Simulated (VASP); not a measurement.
A run of VASP 6.6.1 is set up as follows.

File INCAR:

```
SYSTEM = Al16SiH4
  PREC = Accurate
  ENCUT = 400
  EDIFF = 1E-6
  ISMEAR = 0
  SIGMA = 0.1
  LREAL = .False.
  LASPH = .True.
  NELM = 120
  ALGO = Normal
  ISIF = 2
  LWAVE = .False.
  LCHARG = .False.
  GGA = PE
  IVDW = 12
  NBANDS = 44
  GGA_COMPAT = .False.
  NELMDL = -8
```

Contents of KPOINTS:

```
Automatic mesh
0
Gamma
  3 3 1
  0 0 0
```

Contents of POSCAR:

```
Al16SiH4
1.0
    5.7275650000      0.0000000000      0.0000000000
    2.8637820000      4.9602170000      0.0000000000
    0.0000000000      0.0000000000     20.0148060000
Al Si H
16 1 4
Direct
    0.0000000000      0.0000000000      0.0499630124
    0.4999999127      0.0000000000      0.0499630124
    0.0000000504      0.4999998992      0.0499630124
    0.5000001377      0.4999998992      0.0499630124
    0.1651860770      0.1625392599      0.1674517854
    0.6628237805      0.1673394531      0.1668190539
    0.1742402044      0.6577790851      0.1665449568
    0.6630304094      0.6677754219      0.1671631491
   -0.1634340769      0.3339644213      0.2845062300
    0.3354590460      0.3418166987      0.2848659138
   -0.1669277792      0.8333849104      0.2851599961
    0.3393665408      0.8302021867      0.2871326857
   -0.0050306774      0.0071142049      0.3983535489
    0.4929293568      0.0131050718      0.4027934620
   -0.0081162069      0.5028536050      0.4007161498
    0.4831505980      0.4989047858      0.4158000332
    0.5078822041      0.4846533932      0.5407526308
    0.6340537379      0.7960323107      0.4656817058
    0.6019797785      0.1979943619      0.5606177747
    0.7197668272      0.5504751103      0.5626694558
    0.2607472989      0.6603176837      0.5814826284
```

Potentials or basis: VASP PAW PBE potentials, release 64 (Al, Si, H).

Run with:

```bash
$ cat potpaw_PBE.64/Al/POTCAR potpaw_PBE.64/Si/POTCAR potpaw_PBE.64/H/POTCAR > POTCAR
$ mpirun -np 1 vasp_std > vasp.out
```

Question: Predict the band gap on the k mesh.

Answer: Zero (bands 28 and 29 overlap by 0.45 eV).

Question: What does it give for the largest force?

Answer: 0.266 eV/Å.

Question: Estimate the dispersion energy per atom.

Answer: -0.212 eV.

Forces on the atoms (eV/Å):
```
Al  -0.001  0.011  0.010
Al   0.018  0.026  0.134
Al   0.003  0.002  0.143
Al  -0.027 -0.033  0.058
Al  -0.001 -0.018  0.012
Al  -0.006 -0.005 -0.003
Al  -0.001 -0.010  0.003
Al  -0.008 -0.013  0.007
Al   0.009  0.003  0.007
Al   0.011  0.028 -0.004
Al   0.017  0.011 -0.008
Al   0.005  0.006  0.025
Al  -0.029  0.036  0.000
Al  -0.051  0.147 -0.144
Al  -0.038  0.044 -0.001
Al  -0.044  0.036  0.037
Si   0.093 -0.157  0.011
H    0.154 -0.075 -0.204
H   -0.010  0.003  0.062
H   -0.051 -0.077  0.020
H   -0.042  0.034 -0.165
```

Caveat: the k points lie up to 0.42 Å⁻¹ apart; there is no dipole correction, which matters where the two faces differ.

Timing: the PBE+D3(BJ) single point behind this (21 atoms in its input) needed 4.3 min of wall time on one MPI rank of Intel Xeon 8481C. The host was shared with other jobs.
